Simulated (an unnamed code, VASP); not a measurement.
# Ru4Rh in VASP and in the unnamed code

The input INCAR:

```
SYSTEM = Ru4Rh
PREC = Accurate
ENCUT = 520
EDIFF = 1E-6
ISMEAR = -1
SIGMA = 0.1
LREAL = .FALSE.
LASPH = .TRUE.
NELM = 80
ALGO = Normal
ISIF = 2
LWAVE = .FALSE.
LCHARG = .FALSE.
LDIPOL = .TRUE.
IDIPOL = 3
DIPOL = 0.5 0.5 0.500
NBANDS = 44
```

Contents of KPOINTS:

```
regular mesh
0
G
  14 14 1
  0 0 0
```

POSCAR

```
Ru4Rh
1.0
    2.6752522144      0.0000000000      0.0000000000
   -1.3376261072      2.3168363792      0.0000000000
    0.0000000000      0.0000000000     24.4488000000
Ru Rh
4 1
Direct
    0.0000000000      0.0000000000      0.3298286216
    0.3333333333      0.6666666667      0.4130118673
    0.3333333333      0.6666666667      0.5869881316
    0.0000000000      0.0000000000      0.6701713788
    0.0000000000      0.0000000000      0.5000000005
```

Input for the unnamed code:

```yaml
crystal:
  lattice:
    - [2.6752522144, 0.0, 0.0]
    - [-1.3376261072, 2.3168363792, 0.0]
    - [0.0, 0.0, 24.4488]
  atoms:
    - { symbol: Ru, position: [0.0, 0.0, 0.3298286216] }
    - { symbol: Ru, position: [0.3333333333, 0.6666666667, 0.4130118673] }
    - { symbol: Rh, position: [0.0, 0.0, 0.5000000005] }
    - { symbol: Ru, position: [0.3333333333, 0.6666666667, 0.5869881316] }
    - { symbol: Ru, position: [0.0, 0.0, 0.6701713788] }
kpoints:
  mp_grid: { grid: [14, 14, 1] }
scf:
  occupations: { method: fermi_dirac, width: 0.1 }
hamiltonian:
  xc: lda
  pseudopotentials: { kind: paw }
output:
  forces: true
  stress: true
  eigenvalues: true
efield:
  axis: 3
  amplitude: 0
  dipole_correction: true
```

Alike in both runs: task single point; functional LDA; k mesh 14 × 14 × 1; occupations fermi-dirac, width 0.1 eV; no spin polarisation.

|  | VASP | unnamed code |
| --- | --- | --- |
| version | VASP 6.6.1 | unnamed code |
| potentials or method | VASP PAW LDA potentials, release 64 (Ru_pv, Rh_pv) | PAW with the unnamed code's default frozen-core files, scalar-relativistic |
| plane-wave cutoff (eV) | 520 | 420 |
| valence electrons in the cell | 71 | 81 |

The unnamed code gave:

| Item | Value |
| --- | --- |
| rms of the force components (eV/Å) | 0.147 |

Task: Which values does VASP return?

Result: rms of the force components (eV/Å): 0.132.

LDA's correlation is that of Perdew and Zunger in VASP and of Perdew and Wang (1992) in the unnamed code. VASP's potentials hold 71 valence electrons a cell and the unnamed code's 81, so a difference there can come from the potentials and not from the codes.

Run times:

|  | VASP | unnamed code |
| --- | --- | --- |
| wall time | not given | 7.9 s |
| run on | 1 core | 2 threads |
| processor | AMD EPYC 7R13 (Zen 3) | Arm Neoverse V2 |
| launch command | `mpirun -np 1 vasp_std > vasp.out` | `dft run input.yaml --threads 2 --pin off --max-ram 4096MiB --backend cpu --events-out ev --progress --plain --runs-dir out` |

Each time is that of a single run on a shared host, so it is rough. A time includes anything else that the run computed. The unnamed code was a development build. These times show the scale of the cost.
